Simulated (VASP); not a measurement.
# In2SbAs (P3m1) in VASP: single point with r2SCAN

Aim: the single point of In2SbAs with r2SCAN.

All numbers are computed with VASP 6.6.1; they aren't measurements. Logs are shortened: lines on timing, memory, paths and dates and some standing lists are left out, and cuts for length are marked.

**1. The cell of the first run**

It takes space group P3m1 (No. 156, trigonal). Conventional cell: a = 4.558 Å, b = 4.558 Å, c = 7.504 Å, α = 90.00°, β = 90.00°, γ = 120.00°. Within 3.6 Å of As (site symmetry 3m) lie 4 In at 2.71 to 2.76 Å. Sb (site symmetry 3m) has 4 In at 2.84 to 2.90 Å within 3.7 Å. Within 3.6 Å of In (site symmetry 3m) lie 1 As at 2.71 Å and 3 Sb at 2.84 Å. In (site symmetry 3m) has 3 As at 2.76 Å and 1 Sb at 2.90 Å within 3.6 Å.

**2. Single point, r2SCAN (volume changed by +6%)**

POSCAR

```
In2SbAs
1.0
    4.5578641986      0.0000000000      0.0000000000
   -2.2789320993      3.9472261830      0.0000000000
    0.0000000000      0.0000000000      7.5043610534
As Sb In
1 1 2
Direct
    0.6666666667      0.3333333333      0.0008839937
    0.3333333333      0.6666666667      0.4975098336
    0.6666666667      0.3333333333      0.6403791121
    0.3333333333      0.6666666667      0.1112270606
```

INCAR.step1

```
PREC = Accurate
ENCUT = 550
ISMEAR = -1
SIGMA = 0.02
LREAL = F
LASPH = T
NELM = 120
NBANDS = 26
GGA = PE
ALGO = Normal
EDIFF = 1E-5
LWAVE = T
LCHARG = F
GGA_COMPAT = F
```

INCAR.step2

```
PREC = Accurate
ENCUT = 550
EDIFF = 1E-6
ISMEAR = -1
SIGMA = 0.02
LREAL = F
LASPH = T
NELM = 120
ALGO = Normal
ISIF = 2
LWAVE = F
LCHARG = F
METAGGA = R2SCAN
LMIXTAU = T
NBANDS = 26
ISTART = 1
GGA_COMPAT = F
```

KPOINTS

```
regular mesh
0
Gamma
  6 6 4
```

Potentials or basis: VASP PAW PBE potentials, release 64 (As, Sb, In_d).

On the command line:

```sh
$ cat potpaw_PBE.64/As/POTCAR potpaw_PBE.64/Sb/POTCAR potpaw_PBE.64/In_d/POTCAR > POTCAR
$ cp INCAR.step1 INCAR
$ mpirun -np 1 vasp_std > vasp.out
$ cp INCAR.step2 INCAR
$ mpirun -np 1 vasp_std > vasp.out
```

OUTCAR:

```text
PREC = Accurate
   ENCUT = 550
   EDIFF = 1E-6
   ISMEAR = -1
   LREAL = F
   LASPH = T
   NELM = 120
   ISIF = 2
   METAGGA = R2SCAN
   ISTART = 1

 ion  position               nearest neighbor table
   1  0.667  0.333  0.001-   3 2.71   4 2.76   4 2.76   4 2.76
   2  0.333  0.667  0.498-   3 2.84   3 2.84   3 2.84   4 2.90
   3  0.667  0.333  0.640-   1 2.71   2 2.84   2 2.84   2 2.84
   4  0.333  0.667  0.111-   1 2.76   1 2.76   1 2.76   2 2.90

  LATTYP: Found a hexagonal cell.
 ALAT       =     4.5578641986
 C/A-ratio  =     1.6464643803

  Lattice vectors:

 A1 = (   4.5578641986,   0.0000000000,   0.0000000000)
 A2 = (  -2.2789320993,   3.9472261830,   0.0000000000)
 A3 = (   0.0000000000,   0.0000000000,   7.5043610534)

Analysis of symmetry for initial positions (statically):
=====================================================================
 Subroutine PRICEL returns:
 Original cell was already a primitive cell.

 Routine SETGRP: Setting up the symmetry group for a
 hexagonal supercell.

 Subroutine GETGRP returns: Found  6 space group operations
 (whereof  6 operations were pure point group operations)
 out of a pool of 24 trial point group operations.

The static configuration has the point symmetry C_3v.

Analysis of symmetry for dynamics (positions and initial velocities):
=====================================================================
 Subroutine PRICEL returns:
 Original cell was already a primitive cell.

 Routine SETGRP: Setting up the symmetry group for a
 hexagonal supercell.

 Subroutine GETGRP returns: Found  6 space group operations
 (whereof  6 operations were pure point group operations)
 out of a pool of 24 trial point group operations.

The dynamic configuration has the point symmetry C_3v.

 Subroutine INISYM returns: Found  6 space group operations
 (whereof  6 operations are pure point group operations),
 and found     1 'primitive' translations

----------------------------------------------------------------------------------------

                                     Primitive cell

  volume of cell :     135.0104

  direct lattice vectors                    reciprocal lattice vectors
[... 85 lines left out ...]
   LNONCOLLINEAR =      F non collinear calculations
   LSORBIT =      F    spin-orbit coupling
   LASPH  =      T    aspherical Exc in radial PAW
   ENCUT  =  550.0 eV  40.42 Ry    6.36 a.u.   8.72  8.72 14.35*2*pi/ulx,y,z
   NELM   =    120;   NELMIN=  2; NELMDL=  0     # of ELM steps
   EDIFF  = 0.1E-05   stopping-criterion for ELM
   LREAL  =      F    real-space projection
   EDIFFG = 0.1E-04   stopping-criterion for IOM
   NSW    =      0    number of steps for IOM
   IBRION =     -1    ionic relax: 0-MD 1-quasi-New 2-CG
   NFREE  =      0    steps in history (QN), initial steepest desc. (CG)
   ISIF   =      2    stress and relaxation
   ISYM   =      2    0-nonsym 1-usesym 2-fastsym
   POTIM  = 0.5000    time-step for ionic-motion
   TEBEG  =    0.0;   TEEND  =   0.0 temperature during run
   PSTRESS=    0.0 pullay stress
   NELECT =      36.0000    total number of electrons
   NUPDOWN=      -1.0000    fix difference up-down
   EMIN   =  10.00;   EMAX   =-10.00  energy-range for DOS
   EFERMI =   0.00;   METHOD = LEGACY
   ISMEAR =    -1;   SIGMA  =   0.02  broadening in eV -4-tet -1-fermi 0-gaus
   EFERMI_NEDOS =   21; number of points for ismear=-14 and -15
   IALGO  =     38    algorithm
   IMIX   =      4    mixing-type and parameters
     AMIX     =   0.40;   BMIX     =  1.00
     AMIX_MAG =   1.60;   BMIX_MAG =  1.00
  volume/ion in A,a.u.               =      33.75       227.77
  Fermi-wavevector in a.u.,A,eV,Ry     =   1.053707  1.991218 15.106534  1.110299
  Thomas-Fermi vector in A             =   2.188839
   LORBIT       =      0    0 simple, 1 ext, 2 COOP (PROOUT), +10 PAW based schemes
   METAGGA = R2SCAN    functional components
   LHFCALC =     F    Hartree Fock is set to
   AEXX    =    0.0000 exact exchange contribution
   IVDW    =     0    specifies the selected vdW correction
   LEPSILON=     F    determine dielectric tensor
   LRPA    =     F    only Hartree local field effects (RPA)
 non-spin polarized calculation
  energy-cutoff  :      550.00
  volume of cell :      135.01
 maximum number of plane-waves:      3980
 NGX is ok and might be reduce to    36
   NGX = 17   NGY = 17   NGZ = 29

 number of electron      35.9999991 magnetization

 Free energy of the ion-electron system (eV)
  ---------------------------------------------------
  ext. energy  EPLUGINS =         0.00000000
  ---------------------------------------------------
  free energy    TOTEN  =       -86.60338528 eV

  energy without entropy =      -86.60298894  energy(sigma->0) =      -86.60318711

 E-fermi :   3.9605     XC(G=0):  -9.0191

 val. band max:        3.9603271007   @ k =   0.0000   0.0000   0.0000
 cond. band min:       4.1781919631   @ k =   0.0000   0.0000   0.2500
 fundamental gap:      0.2178648624
 Fermi energy:         3.9605354125

 k-point     1 :       0.0000    0.0000    0.0000
  band No.  band energies     occupation
      1     -11.2741      2.00000
      2     -11.2187      2.00000
      3     -11.2187      2.00000
      4     -11.1490      2.00000
      5     -11.1490      2.00000
      6     -11.0196      2.00000
[... 685 lines left out ...]
     25      10.0897      0.00000
     26      10.7521      0.00000

------------------------ aborting loop because EDIFF is reached ----------------------------------------

  FORCE on cell =-STRESS in cart. coord.  units (eV):
  Direction    XX          YY          ZZ          XY          YZ          ZX
  --------------------------------------------------------------------------------------
  -------------------------------------------------------------------------------------
  Total       -2.0956823     -2.0956823     -2.1626116      0.0000000      0.0000000      0.0000000
  in kB      -24.8696063    -24.8696063    -25.6638610      0.0000000      0.0000000      0.0000000
  external PRESSURE =     -25.1343578 kB  Pullay stress =       0.0000000 kB

 VOLUME and BASIS-vectors are now :
 -----------------------------------------------------------------------------
  energy-cutoff  :      550.00
  volume of cell :      135.01
      direct lattice vectors                 reciprocal lattice vectors
     4.557864199  0.000000000  0.000000000     0.219401008  0.126671231  0.000000000
    -2.278932099  3.947226183  0.000000000     0.000000000  0.253342462  0.000000000
     0.000000000  0.000000000  7.504361053     0.000000000  0.000000000  0.133255849

 POSITION                                       TOTAL-FORCE (eV/Angst)
 -----------------------------------------------------------------------------------
      2.27893      1.31574      0.00663        -0.000000      0.000000     -0.056599
     -0.00000      2.63148      3.73349        -0.000000      0.000000      0.079000
      2.27893      1.31574      4.80564         0.000000      0.000000     -0.035279
     -0.00000      2.63148      0.83469        -0.000000      0.000000      0.012878
 -----------------------------------------------------------------------------------
    total drift:                               -0.000000      0.000000      0.000807

  FREE ENERGIE OF THE ION-ELECTRON SYSTEM (eV)
  ---------------------------------------------------
  free  energy   TOTEN  =       -86.6033852768 eV

  energy  without entropy=      -86.6029889414  energy(sigma->0) =      -86.60318711
```

OUTCAR.step1:

```text
PREC = Accurate
   ENCUT = 550
   ISMEAR = -1
   LREAL = F
   LASPH = T
[... 921 lines left out ...]
      2.27893      1.31574      0.00663        -0.000000      0.000000     -0.013366
     -0.00000      2.63148      3.73349         0.000000     -0.000000      0.041972
      2.27893      1.31574      4.80564        -0.000000      0.000000     -0.028959
     -0.00000      2.63148      0.83469         0.000000      0.000000      0.000354
 -----------------------------------------------------------------------------------
    total drift:                               -0.000000      0.000000      0.000247

  FREE ENERGIE OF THE ION-ELECTRON SYSTEM (eV)
  ---------------------------------------------------
  free  energy   TOTEN  =       -14.5135622987 eV

  energy  without entropy=      -14.5129022316  energy(sigma->0) =      -14.51323227
```

OSZICAR.step1:

```text
N       E                     dE             d eps       ncg     rms          rms(c)
DAV:   1     0.294644735580E+03    0.29464E+03   -0.16430E+04  1248   0.149E+03
DAV:   2     0.142199371505E+02   -0.28042E+03   -0.27306E+03  1256   0.358E+02
DAV:   3    -0.137482147080E+02   -0.27968E+02   -0.27653E+02  1638   0.128E+02
DAV:   4    -0.148219252587E+02   -0.10737E+01   -0.10711E+01  1456   0.276E+01
DAV:   5    -0.148697581548E+02   -0.47833E-01   -0.47827E-01  1930   0.555E+00    0.539E+00
DAV:   6    -0.145331573240E+02    0.33660E+00   -0.57217E-01  1718   0.960E+00    0.305E+00
DAV:   7    -0.145113358504E+02    0.21821E-01   -0.28588E-01  1796   0.365E+00    0.854E-01
DAV:   8    -0.145114841266E+02   -0.14828E-03   -0.29315E-02  1676   0.174E+00    0.336E-01
DAV:   9    -0.145126531039E+02   -0.11690E-02   -0.37945E-03  1570   0.422E-01    0.187E-01
DAV:  10    -0.145133120676E+02   -0.65896E-03   -0.79210E-04  1574   0.169E-01    0.771E-02
DAV:  11    -0.145135243545E+02   -0.21229E-03   -0.20664E-04  1334   0.831E-02    0.205E-02
DAV:  12    -0.145135525931E+02   -0.28239E-04   -0.33829E-05  1276   0.466E-02    0.102E-02
DAV:  13    -0.145135622987E+02   -0.97056E-05   -0.17332E-05  1154   0.270E-02
   1 F= -.14513562E+02 E0= -.14513232E+02  d E =-.660067E-03
```

Wall time 12 min (1 thread of Intel Xeon 8259CL, shared host); peak memory 0.36 GiB.

What came out:

```
Free energy            : -86.6034 eV
Pressure               : -2.5 GPa
Largest force          : 0.079 eV/Å
Band gap on the k mesh : zero (filled and empty bands touch)
```

Forces in eV/Å, atoms in the order of the input:
```
As   0.000  0.000 -0.057
Sb   0.000  0.000  0.079
In   0.000  0.000 -0.035
In   0.000  0.000  0.013
```

Stress tensor (GPa, compression positive):
```
-2.49  0.00  0.00
 0.00 -2.49  0.00
 0.00  0.00 -2.57
```

Levels at points of the mesh, in eV from the Fermi level:
```
           k point  band 15  band 16  band 17  band 18  band 19  band 20  band 21  band 22
(0.00, 0.00, 0.00)    -1.29    -0.82    -0.36     0.00     0.00     0.88     3.34     3.34
(0.50, 0.00, 0.00)    -3.31    -2.36    -1.94    -1.03     1.29     1.89     3.44     4.25
(0.00, 0.00, 0.50)    -1.12    -1.12    -0.28    -0.28     0.40     1.66     3.96     3.96
(0.50, 0.00, 0.50)    -2.09    -2.03    -1.77    -1.47     1.02     1.30     2.81     3.02
```

Caveat: the PAW data sets were made with another functional, which shifts forces and pressure a little; spin-orbit coupling is left out, which moves the levels of the heavy elements.
